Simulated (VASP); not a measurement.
# Ge2Pt3 (P-4m2) in VASP: notebook, part 2 of 2

VASP 6.6.1. The steps go on from the part before.

### 3 Relaxation of shape and atoms at fixed volume, PBE (17.53 Å³/atom)

This run uses another cell than the first one, of 17.53 Å³/atom.

File INCAR:

```
SYSTEM = Ge2Pt3
PREC = Accurate
ENCUT = 500
EDIFF = 1E-7
ISMEAR = 0
SIGMA = 0.1
LREAL = .False.
LASPH = .True.
NELM = 120
ALGO = Normal
ISIF = 4
LWAVE = .False.
LCHARG = .False.
GGA = PE
IBRION = 2
NSW = 50
EDIFFG = -0.01
GGA_COMPAT = .False.
NELMIN = 4
```

File KPOINTS:

```
Automatic mesh
0
Gamma
  8 8 6
  0 0 0
```

File POSCAR:

```
Ge2Pt3
1.0
    3.6625648426      0.0000000000      0.0000000000
    0.0000000000      3.6625648426      0.0000000000
    0.0000000000      0.0000000000      6.5322631535
Ge Pt
2 3
Direct
    0.5000000000      0.0000000000      0.2539553855
    0.0000000000      0.5000000000      0.7460446145
    0.0000000000      0.0000000000      0.0000000000
    0.5000000000      0.0000000000      0.6371344817
    0.0000000000      0.5000000000      0.3628655183
```

Potentials or basis: VASP PAW PBE potentials, release 64 (Ge_d, Pt).

Run with:

```sh
$ cat potpaw_PBE.64/Ge_d/POTCAR potpaw_PBE.64/Pt/POTCAR > POTCAR
$ mpirun -np 1 vasp_std > vasp.out
```

Wall time 14 min (1 thread of Oxide Virtual Turin-like, shared host); peak memory 0.26 GiB.

It converged, with:

```
Free energy                  : -29.2345 eV
Energy gained by relaxing    : 0.3 meV/atom
Ionic steps                  : 7
Pressure after relaxing      : -4.4 GPa
Largest force after relaxing : 0.010 eV/Å
Band gap on the k mesh       : zero (bands 29 and 30 overlap by 2.16 eV)
```

Forces in eV/Å, atoms in the order of the input:
```
Ge   0.000  0.000  0.009
Ge   0.000  0.000 -0.009
Pt   0.000  0.000  0.000
Pt   0.000  0.000  0.010
Pt   0.000  0.000 -0.010
```

The path:
```
step  energy change (eV)  largest force (eV/Å)  pressure (GPa)  volume (Å³)
   1              0.0000                0.0358           -4.61        87.63
   2             -0.0013                0.0203           -4.47        87.63
   3             -0.0013                0.0302           -4.43        87.63
   4             -0.0013                0.0319           -4.43        87.63
   5             -0.0015                0.0186           -4.42        87.63
   6             -0.0015                0.0109           -4.41        87.63
   7             -0.0015                0.0097           -4.41        87.63
```

Final structure:
```cif
data_structure
_symmetry_space_group_name_H-M 'P 1'
_symmetry_Int_Tables_number 1
_cell_length_a 3.6728
_cell_length_b 3.6728
_cell_length_c 6.4959
_cell_angle_alpha 90.000
_cell_angle_beta 90.000
_cell_angle_gamma 90.000
_cell_volume 87.63
loop_
_atom_site_label
_atom_site_type_symbol
_atom_site_fract_x
_atom_site_fract_y
_atom_site_fract_z
_atom_site_occupancy
Ge1 Ge 0.50000 0.00000 0.25389 1
Ge2 Ge 0.00000 0.50000 0.74611 1
Pt1 Pt 0.00000 0.00000 0.00000 1
Pt2 Pt 0.50000 0.00000 0.63725 1
Pt3 Pt 0.00000 0.50000 0.36275 1
```

Levels at points of the mesh, in eV from the Fermi level:
| k point | band 25 | band 26 | band 27 | band 28 | band 29 | band 30 | band 31 | band 32 | band 33 | band 34 |
| --- | --- | --- | --- | --- | --- | --- | --- | --- | --- | --- |
| (0.00, 0.00, 0.00) | -2.67 | -2.51 | -2.01 | -2.01 | -0.18 | -0.18 | 2.75 | 3.36 | 3.92 | 3.92 |
| (0.50, 0.00, 0.00) | -2.48 | -2.45 | -2.27 | -2.07 | -1.50 | -0.05 | 0.55 | 4.40 | 4.97 | 5.53 |
| (0.50, 0.50, 0.00) | -2.29 | -1.99 | -1.75 | -1.75 | -1.68 | 0.71 | 0.71 | 1.14 | 1.30 | 1.66 |
| (0.00, 0.00, 0.50) | -3.01 | -2.67 | -2.26 | -1.49 | 1.61 | 1.61 | 2.03 | 2.66 | 2.66 | 3.03 |
| (0.50, 0.00, 0.50) | -2.45 | -2.43 | -2.16 | -1.91 | -1.74 | 1.50 | 2.71 | 3.37 | 4.38 | 4.71 |
| (0.50, 0.50, 0.50) | -2.36 | -2.36 | -2.23 | -2.14 | -2.14 | -0.19 | 0.17 | 0.17 | 1.47 | 4.99 |

Caveat: spin-orbit coupling is left out, which moves the levels of the heavy elements.

### 4 Relaxation of shape and atoms at fixed volume, PBE (16.50 Å³/atom)

This run uses another cell than the first one, of 16.50 Å³/atom.

File INCAR:

```
SYSTEM = Ge2Pt3
ALGO = Normal
EDIFF = 1E-7
EDIFFG = -0.01
ENCUT = 500
GGA = PE
GGA_COMPAT = .False.
IBRION = 2
ISIF = 4
ISMEAR = 0
LASPH = .True.
LCHARG = .False.
LREAL = .False.
LWAVE = .False.
NELM = 120
NELMIN = 4
NSW = 50
PREC = Accurate
SIGMA = 0.1
```

File KPOINTS:

```
k-points
0
Gamma
  8 8 6
  0 0 0
```

Changes to POSCAR since step 3:

```diff
@@ -2,5 +2,5 @@
 1.0
-    3.6625648426      0.0000000000      0.0000000000
-    0.0000000000      3.6625648426      0.0000000000
-    0.0000000000      0.0000000000      6.5322631535
+    3.5900196478      0.0000000000      0.0000000000
+    0.0000000000      3.5900196478      0.0000000000
+    0.0000000000      0.0000000000      6.4028772386
 Ge Pt
```

Run with:

```sh
$ cat potpaw_PBE.64/Ge_d/POTCAR potpaw_PBE.64/Pt/POTCAR > POTCAR
$ mpirun -np 1 vasp_std > vasp.out
```

Run time: 14 min. Hardware: 1 thread of AMD EPYC 9755, shared host; peak memory 0.25 GiB.

The run converged. Its results:

| Quantity | Value |
| --- | --- |
| Free energy | -29.2264 eV |
| Energy gained by relaxing | 0.4 meV/atom |
| Ionic steps | 6 |
| Pressure after relaxing | 5.3 GPa |
| Largest force after relaxing | 0.010 eV/Å |
| Band gap on the k mesh | zero (bands 29 and 30 overlap by 2.11 eV) |

Forces on the atoms (eV/Å):
```
Ge   0.000  0.000 -0.008
Ge   0.000  0.000  0.008
Pt   0.000  0.000  0.000
Pt   0.000  0.000 -0.010
Pt   0.000  0.000  0.010
```

The path:
```
step  energy change (eV)  largest force (eV/Å)  pressure (GPa)  volume (Å³)
   1              0.0000                0.0544            5.53        82.52
   2             -0.0017                0.0447            5.33        82.52
   3             -0.0017                0.0425            5.33        82.52
   4             -0.0019                0.0160            5.31        82.52
   5             -0.0019                0.0100            5.30        82.52
   6             -0.0019                0.0097            5.30        82.52
```

Final structure:
```xyz
5
Lattice="3.5801 0.0000 0.0000 0.0000 3.5801 0.0000 0.0000 0.0000 6.4384" Properties=species:S:1:pos:R:3 pbc="T T T"
Ge    1.7901    0.0000    1.6359
Ge    0.0000    1.7901    4.8025
Pt    0.0000    3.5801    0.0000
Pt    1.7901    0.0000    4.1028
Pt    0.0000    1.7901    2.3355
```

Levels at points of the mesh, in eV from the Fermi level:
```tsv
k point	band 25	band 26	band 27	band 28	band 29	band 30	band 31	band 32	band 33	band 34
(0.00, 0.00, 0.00)	-2.85	-2.76	-2.17	-2.17	-0.25	-0.25	3.13	3.88	4.08	4.08
(0.50, 0.00, 0.00)	-2.70	-2.66	-2.46	-2.27	-1.73	-0.07	0.60	4.74	5.30	5.72
(0.50, 0.50, 0.00)	-2.49	-2.03	-1.92	-1.88	-1.88	0.78	0.78	1.15	1.29	1.85
(0.00, 0.00, 0.50)	-3.23	-3.00	-2.47	-1.76	1.63	1.63	1.99	2.77	2.77	3.55
(0.50, 0.00, 0.50)	-2.67	-2.61	-2.30	-2.10	-1.90	1.42	2.70	3.56	4.45	4.99
(0.50, 0.50, 0.50)	-2.52	-2.52	-2.32	-2.27	-2.27	-0.13	0.31	0.31	1.48	5.16
```

Caveat: spin-orbit coupling is left out, which moves the levels of the heavy elements.

### 5 Relaxation of cell and atoms, PBE

File INCAR:

```
  PREC = Accurate
  ENCUT = 500
  EDIFF = 1E-7
  ISMEAR = 0
  SIGMA = 0.1
  LREAL = False
  LASPH = True
  NELM = 120
  ALGO = Normal
  ISIF = 3
  LWAVE = False
  LCHARG = False
  GGA = PE
  IBRION = 2
  NSW = 80
  EDIFFG = -0.001
  GGA_COMPAT = False
  NELMIN = 4
```

File KPOINTS:

```
Automatic mesh
0
Gamma
  8 8 6
```

Changes to POSCAR since step 4:

```diff
@@ -2,5 +2,5 @@
 1.0
-    3.5900196478      0.0000000000      0.0000000000
-    0.0000000000      3.5900196478      0.0000000000
-    0.0000000000      0.0000000000      6.4028772386
+    3.6266550317      0.0000000000      0.0000000000
+    0.0000000000      3.6266550317      0.0000000000
+    0.0000000000      0.0000000000      6.4682172335
 Ge Pt
```

Run with:

```sh
$ cat potpaw_PBE.64/Ge_d/POTCAR potpaw_PBE.64/Pt/POTCAR > POTCAR
$ mpirun -np 1 vasp_std > vasp.out
```

Run time: 23 min. Hardware: 1 thread of AMD EPYC 9755, shared host; peak memory 0.25 GiB.

It converged, with:

| Quantity | Value |
| --- | --- |
| Free energy | -29.2690 eV |
| Relaxed volume | 17.01 Å³/atom |
| Relaxed cell | a = 3.626 Å, b = 3.626 Å, c = 6.470 Å, α = 90.00°, β = 90.00°, γ = 90.00° |
| Space group after relaxing (to 0.1 Å) | P-4m2 (No. 115) |
| Energy gained by relaxing | 0.0 meV/atom |
| Ionic steps | 13 |
| Pressure after relaxing | 0.0 GPa |
| Band gap on the k mesh | zero (bands 29 and 30 overlap by 2.14 eV) |

Final structure:
```yaml
crystal:
  lattice:
    - [3.62600, 0.00000, 0.00000]
    - [0.00000, 3.62600, 0.00000]
    - [0.00000, 0.00000, 6.46970]
  atoms:
    - { symbol: Ge, position: [0.50000, 0.00000, 0.25402] }
    - { symbol: Ge, position: [0.00000, 0.50000, 0.74598] }
    - { symbol: Pt, position: [0.00000, 0.00000, 0.00000] }
    - { symbol: Pt, position: [0.50000, 0.00000, 0.63727] }
    - { symbol: Pt, position: [0.00000, 0.50000, 0.36273] }
```

Levels at points of the mesh, in eV from the Fermi level:
```csv
k point,band 26,band 27,band 28,band 29,band 30,band 31,band 32,band 33
"(0.00, 0.00, 0.00)",-2.64,-2.09,-2.09,-0.22,-0.22,2.94,3.62,3.99
"(0.50, 0.00, 0.00)",-2.56,-2.36,-2.18,-1.61,-0.06,0.57,4.57,5.13
"(0.50, 0.50, 0.00)",-2.01,-1.82,-1.82,-1.80,0.74,0.74,1.14,1.29
"(0.00, 0.00, 0.50)",-2.83,-2.37,-1.63,1.62,1.62,2.00,2.71,2.71
"(0.50, 0.00, 0.50)",-2.53,-2.23,-2.01,-1.82,1.45,2.70,3.46,4.41
"(0.50, 0.50, 0.50)",-2.44,-2.27,-2.21,-2.21,-0.16,0.23,0.23,1.47
```

Caveat: spin-orbit coupling is left out, which moves the levels of the heavy elements.

### 6 The runs side by side

```csv
task,cell,gap on the mesh (eV),pressure (GPa),relaxed volume (Å³/atom),largest force (eV/Å)
relaxation of cell and atoms,"relaxed from a = 3.636, b = 3.636, c = 6.447 Å, 5 atoms, atomic positions A",none,0.0,17.01,0.01
relaxation of shape and atoms at fixed volume,"relaxed from a = 3.663, b = 3.663, c = 6.532 Å, 5 atoms, atomic positions B",none,-4.4,-,0.01
relaxation of shape and atoms at fixed volume,"relaxed from a = 3.590, b = 3.590, c = 6.403 Å, 5 atoms, atomic positions B",none,5.3,-,0.01
relaxation of cell and atoms,"relaxed from a = 3.627, b = 3.627, c = 6.468 Å, 5 atoms, atomic positions B",none,0.0,17.01,-
```

Alike in all rows: level PBE; potentials or basis VASP PAW PBE potentials, release 64 (Ge_d, Pt); no spin polarisation; k mesh 8 × 8 × 6; cutoff (eV) 500; smearing gaussian 0.1 eV.

Caveats: spin-orbit coupling is left out, which moves the levels of the heavy elements.

Total energies depend on the potentials used, so only differences within one code and one set of settings carry meaning.
